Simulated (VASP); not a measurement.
# Si3N4 (I-43d) in VASP: single point with PBEsol

Aim: the single point of Si3N4 with PBEsol.

All numbers are computed with VASP 6.6.1; they aren't measurements. Logs are shortened: lines on timing, memory, paths and dates and some standing lists are left out, and cuts for length are marked.

## 1. The cell of the first run

It takes space group I-43d (No. 220, cubic). Conventional cell: a = 6.455 Å, b = 6.455 Å, c = 6.455 Å, α = 90.00°, β = 90.00°, γ = 90.00°. Si (site symmetry -4) has 4 N at 1.75 Å within 2.3 Å. Within 2.3 Å of N (site symmetry 3) lie 3 Si at 1.75 Å.

## 2. Single point, PBEsol

Contents of INCAR:

```
PREC     = Accurate       # precision mode
ENCUT    = 600            # plane-wave cutoff, eV
EDIFF    = 1E-6           # SCF threshold, eV
ISMEAR   = 0              # smearing method
SIGMA    = 0.02           # smearing width, eV
LREAL    = F              # projectors in reciprocal space
LASPH    = T              # aspherical terms in the spheres
NELM     = 120            # most SCF steps
ALGO     = Normal         # electronic algorithm
ISIF     = 2              # what is computed and relaxed
LWAVE    = F              # write WAVECAR
LCHARG   = T              # write CHGCAR
GGA      = PS             # functional
LELF     = T              # ELF
LVHAR    = T            
NBANDS   = 45             # bands
GGA_COMPAT= F
```

Contents of KPOINTS:

```
Automatic mesh
0
Gamma
  4 4 4
```

Contents of POSCAR:

```
Si3N4
1.0
   -3.2273397341      3.2273397341      3.2273397341
    3.2273397341     -3.2273397341      3.2273397341
    3.2273397341      3.2273397341     -3.2273397341
Si N
6 8
Direct
    0.3750000000      0.2500000000      0.6250000000
    0.6250000000      0.3750000000      0.2500000000
    0.8750000000      0.1250000000      0.7500000000
    0.2500000000      0.6250000000      0.3750000000
    0.7500000000      0.8750000000      0.1250000000
    0.1250000000      0.7500000000      0.8750000000
    0.5000000000      1.0000000000      0.0614918224
    0.5614918224      0.5000000000      0.0000000000
    0.9385081776      0.9385081776      0.9385081776
    0.0000000000      0.5614918224      0.5000000000
    0.4385081776      0.4385081776      0.4385081776
    0.0000000000      0.0614918224      0.5000000000
    0.5000000000      0.0000000000      0.5614918224
    0.0614918224      0.5000000000      0.0000000000
```

Potentials or basis: VASP PAW PBE potentials, release 64 (Si, N).

Run with:

```bash
$ cat potpaw_PBE.64/Si/POTCAR potpaw_PBE.64/N/POTCAR > POTCAR
$ mpirun -np 1 vasp_std > vasp.out
```

OUTCAR:

```text
PREC = Accurate
   ENCUT = 600
   EDIFF = 1E-6
   ISMEAR = 0
   LREAL = F
   LASPH = T
   NELM = 120
   ISIF = 2
   GGA = PS

 ion  position               nearest neighbor table
   1  0.375  0.250  0.625-  11 1.75   8 1.75  13 1.75  12 1.75   2 3.02   3 3.02   5 3.02   4 3.02
                             2 3.02   4 3.02   3 3.02   5 3.02
   2  0.625  0.375  0.250-   8 1.75  11 1.75  10 1.75   7 1.75   6 3.02   1 3.02   5 3.02   4 3.02
                             1 3.02   5 3.02   6 3.02   4 3.02
   3  0.875  0.125  0.750-   9 1.75  12 1.75  13 1.75  14 1.75   4 3.02   5 3.02   1 3.02   6 3.02
                             1 3.02   5 3.02   4 3.02   6 3.02
   4  0.250  0.625  0.375-  10 1.75  11 1.75  14 1.75  13 1.75   3 3.02   1 3.02   1 3.02   6 3.02
                             6 3.02   3 3.02   2 3.02   2 3.02
   5  0.750  0.875  0.125-   9 1.75   7 1.75  12 1.75   8 1.75   3 3.02   2 3.02   3 3.02   6 3.02
                             1 3.02   2 3.02   1 3.02   6 3.02
   6  0.125  0.750  0.875-  14 1.75  10 1.75   9 1.75   7 1.75   2 3.02   2 3.02   4 3.02   5 3.02
                             4 3.02   3 3.02   5 3.02   3 3.02
   7  0.500  0.000  0.061-   5 1.75   2 1.75   6 1.75
   8  0.561  0.500  0.000-   2 1.75   1 1.75   5 1.75
   9  0.939  0.939  0.939-   3 1.75   5 1.75   6 1.75
  10  0.000  0.561  0.500-   4 1.75   6 1.75   2 1.75
  11  0.439  0.439  0.439-   1 1.75   2 1.75   4 1.75
  12  0.000  0.061  0.500-   3 1.75   5 1.75   1 1.75
  13  0.500  0.000  0.561-   1 1.75   3 1.75   4 1.75
  14  0.061  0.500  0.000-   6 1.75   4 1.75   3 1.75

  LATTYP: Found a body centered cubic cell.
 ALAT       =     6.4546794682

  Lattice vectors:

 A1 = (  -3.2273397341,   3.2273397341,   3.2273397341)
 A2 = (   3.2273397341,  -3.2273397341,   3.2273397341)
 A3 = (   3.2273397341,   3.2273397341,  -3.2273397341)

Analysis of symmetry for initial positions (statically):
=====================================================================
 Subroutine PRICEL returns:
 Original cell was already a primitive cell.

 Routine SETGRP: Setting up the symmetry group for a
 body centered cubic supercell.

 Subroutine GETGRP returns: Found 24 space group operations
 (whereof  3 operations were pure point group operations)
 out of a pool of 48 trial point group operations.

The static configuration has the point symmetry C_3 .
 The point group associated with its full space group is T_d .

Analysis of symmetry for dynamics (positions and initial velocities):
=====================================================================
 Subroutine PRICEL returns:
 Original cell was already a primitive cell.

 Routine SETGRP: Setting up the symmetry group for a
 body centered cubic supercell.

 Subroutine GETGRP returns: Found 24 space group operations
 (whereof  3 operations were pure point group operations)
 out of a pool of 48 trial point group operations.

The dynamic configuration has the point symmetry C_3 .
 The point group associated with its full space group is T_d .

 Subroutine INISYM returns: Found 24 space group operations
 (whereof  3 operations are pure point group operations),
 and found     1 'primitive' translations

----------------------------------------------------------------------------------------

                                     Primitive cell

  volume of cell :     134.4603

  direct lattice vectors                    reciprocal lattice vectors
    -3.227339734  3.227339734  3.227339734     0.000000000  0.154926361  0.154926361
     3.227339734 -3.227339734  3.227339734     0.154926361  0.000000000  0.154926361
     3.227339734  3.227339734 -3.227339734     0.154926361  0.154926361  0.000000000

  length of vectors
     5.589916393  5.589916393  5.589916393     0.219098961  0.219098961  0.219098961

  position of ions in fractional coordinates (direct lattice)
     0.375000000  0.250000000  0.625000000
     0.625000000  0.375000000  0.250000000
     0.875000000  0.125000000  0.750000000
     0.250000000  0.625000000  0.375000000
     0.750000000  0.875000000  0.125000000
     0.125000000  0.750000000  0.875000000
     0.500000000  0.000000000  0.061491822
     0.561491822  0.500000000  0.000000000
     0.938508178  0.938508178  0.938508178
[... 34 lines left out ...]
     0.000000000  0.038731590  0.038731590     0.250000000  0.000000000  0.000000000
     0.038731590  0.000000000  0.038731590     0.000000000  0.250000000  0.000000000
     0.038731590  0.038731590  0.000000000     0.000000000  0.000000000  0.250000000

  Length of vectors
     0.054774740  0.054774740  0.054774740

  Shift w.r.t. Gamma in fractional coordinates (k-lattice)
     0.000000000  0.000000000  0.000000000

 Subroutine IBZKPT returns following result:
 ===========================================

 Found      8 irreducible k-points:

 Following reciprocal coordinates:
            Coordinates               Weight
  0.000000  0.000000  0.000000      1.000000
  0.250000  0.000000  0.000000     12.000000
  0.500000  0.000000  0.000000      6.000000
  0.250000  0.250000  0.000000     24.000000
  0.250000  0.250000  0.250000      2.000000
 -0.250000  0.250000  0.250000      6.000000
  0.500000  0.500000  0.250000     12.000000
  0.500000  0.500000  0.500000      1.000000
   k-points           NKPTS =      8   k-points in BZ     NKDIM =      8   number of bands    NBANDS=     45
   number of dos      NEDOS =    301   number of ions     NIONS =     14
   total plane-waves  NPLWV = 110592
   dimension x,y,z NGX =    48 NGY =   48 NGZ =   48
   dimension x,y,z NGXF=    96 NGYF=   96 NGZF=   96
   ions per type =               6   8
   NGX,Y,Z   is equivalent  to a cutoff of  14.28, 14.28, 14.28 a.u.
   NGXF,Y,Z  is equivalent  to a cutoff of  28.55, 28.55, 28.55 a.u.
 SYSTEM =  unknown system
   PREC   = accura    normal or accurate (medium, high low for compatibility)
   ISTART =      0    job   : 0-new  1-cont  2-samecut
   ICHARG =      2    charge: 1-file 2-atom 10-const
   ISPIN  =      1    spin polarized calculation?
   LNONCOLLINEAR =      F non collinear calculations
   LSORBIT =      F    spin-orbit coupling
   LASPH  =      T    aspherical Exc in radial PAW
   ENCUT  =  600.0 eV  44.10 Ry    6.64 a.u.  11.16 11.16 11.16*2*pi/ulx,y,z
   NELM   =    120;   NELMIN=  2; NELMDL= -5     # of ELM steps
   EDIFF  = 0.1E-05   stopping-criterion for ELM
   LREAL  =      F    real-space projection
   EDIFFG = 0.1E-04   stopping-criterion for IOM
   NSW    =      0    number of steps for IOM
   IBRION =     -1    ionic relax: 0-MD 1-quasi-New 2-CG
   NFREE  =      0    steps in history (QN), initial steepest desc. (CG)
   ISIF   =      2    stress and relaxation
   ISYM   =      2    0-nonsym 1-usesym 2-fastsym
   POTIM  = 0.5000    time-step for ionic-motion
   TEBEG  =    0.0;   TEEND  =   0.0 temperature during run
   PSTRESS=    0.0 pullay stress
   NELECT =      64.0000    total number of electrons
   NUPDOWN=      -1.0000    fix difference up-down
   EMIN   =  10.00;   EMAX   =-10.00  energy-range for DOS
   EFERMI =   0.00;   METHOD = LEGACY
   ISMEAR =     0;   SIGMA  =   0.02  broadening in eV -4-tet -1-fermi 0-gaus
   EFERMI_NEDOS =   21; number of points for ismear=-14 and -15
   IALGO  =     38    algorithm
   IMIX   =      4    mixing-type and parameters
     AMIX     =   0.40;   BMIX     =  1.00
     AMIX_MAG =   1.60;   BMIX_MAG =  1.00
  volume/ion in A,a.u.               =       9.60        64.81
  Fermi-wavevector in a.u.,A,eV,Ry     =   1.278214  2.415474 22.229611  1.633830
  Thomas-Fermi vector in A             =   2.410769
   LORBIT       =      0    0 simple, 1 ext, 2 COOP (PROOUT), +10 PAW based schemes
   GGA     = PS    functional components
   LHFCALC =     F    Hartree Fock is set to
   AEXX    =    0.0000 exact exchange contribution
   IVDW    =     0    specifies the selected vdW correction
   LEPSILON=     F    determine dielectric tensor
   LRPA    =     F    only Hartree local field effects (RPA)
 non-spin polarized calculation
 Gauss-broadening in eV      SIGMA  =   0.02
  energy-cutoff  :      600.00
  volume of cell :      134.46
 maximum number of plane-waves:      4537
 NGX is ok and might be reduce to    48

 number of electron      63.9999995 magnetization

 Free energy of the ion-electron system (eV)
  ---------------------------------------------------
  ext. energy  EPLUGINS =         0.00000000
  ---------------------------------------------------
  free energy    TOTEN  =      -119.22338209 eV

  energy without entropy =     -119.22338209  energy(sigma->0) =     -119.22338209

 E-fermi :   7.8155     XC(G=0): -11.6289

 val. band max:        7.7100961192   @ k =   0.5000   0.0000   0.0000
 cond. band min:      11.6838284070   @ k =  -0.2500   0.2500   0.2500
 fundamental gap:      3.9737322878
 Fermi energy:         7.8155284218

 k-point     1 :       0.0000    0.0000    0.0000
  band No.  band energies     occupation
      1     -10.5162      2.00000
      2      -7.5641      2.00000
      3      -7.5641      2.00000
      4      -7.5641      2.00000
      5      -7.0488      2.00000
      6      -7.0488      2.00000
[... 365 lines left out ...]
     43      16.2940      0.00000
     44      16.2940      0.00000
 [bands above 44 left out]

------------------------ aborting loop because EDIFF is reached ----------------------------------------

  FORCE on cell =-STRESS in cart. coord.  units (eV):
  Direction    XX          YY          ZZ          XY          YZ          ZX
  --------------------------------------------------------------------------------------
  -------------------------------------------------------------------------------------
  Total        0.1062953      0.1062953      0.1062953      0.0000000      0.0000000     -0.0000000
  in kB        1.2665745      1.2665745      1.2665745      0.0000000      0.0000000     -0.0000000
  external PRESSURE =       1.2665745 kB  Pullay stress =       0.0000000 kB

 VOLUME and BASIS-vectors are now :
 -----------------------------------------------------------------------------
  energy-cutoff  :      600.00
  volume of cell :      134.46
      direct lattice vectors                 reciprocal lattice vectors
    -3.227339734  3.227339734  3.227339734     0.000000000  0.154926361  0.154926361
     3.227339734 -3.227339734  3.227339734     0.154926361  0.000000000  0.154926361
     3.227339734  3.227339734 -3.227339734     0.154926361  0.154926361  0.000000000

 POSITION                                       TOTAL-FORCE (eV/Angst)
 -----------------------------------------------------------------------------------
      1.61367      2.42050      0.00000        -0.000000     -0.000000      0.000000
      0.00000      1.61367      2.42050        -0.000000     -0.000000      0.000000
      0.00000      4.84101      0.80683        -0.000000     -0.000000      0.000000
      2.42050      0.00000      1.61367        -0.000000     -0.000000      0.000000
      0.80683      0.00000      4.84101        -0.000000     -0.000000      0.000000
      4.84101      0.80683      0.00000        -0.000000     -0.000000      0.000000
     -1.41521      1.81212      1.41521        -0.000661     -0.000661      0.000661
     -0.19846      0.19846      3.42579         0.000661     -0.000661     -0.000661
      3.02888      3.02888      3.02888         0.000661      0.000661      0.000661
      3.42579     -0.19846      0.19846        -0.000661      0.000661     -0.000661
      1.41521      1.41521      1.41521         0.000661      0.000661      0.000661
      1.81212      1.41521     -1.41521        -0.000661      0.000661     -0.000661
      0.19846      3.42579     -0.19846        -0.000661     -0.000661      0.000661
      1.41521     -1.41521      1.81212         0.000661     -0.000661     -0.000661
 -----------------------------------------------------------------------------------
    total drift:                                0.000000      0.000000      0.000000

  FREE ENERGIE OF THE ION-ELECTRON SYSTEM (eV)
  ---------------------------------------------------
  free  energy   TOTEN  =      -119.2233820922 eV

  energy  without entropy=     -119.2233820922  energy(sigma->0) =     -119.22338209
```

Run time: 2.3 min. Hardware: 1 thread of Intel Xeon 8481C, shared host; peak memory 0.32 GiB.

Results:

* Free energy: -119.2234 eV
* Pressure: 0.1 GPa
* Band gap on the k mesh: 3.97 eV (least direct gap 4.19 eV)

Caveat: the PAW data sets were made with another functional, which shifts forces and pressure a little.
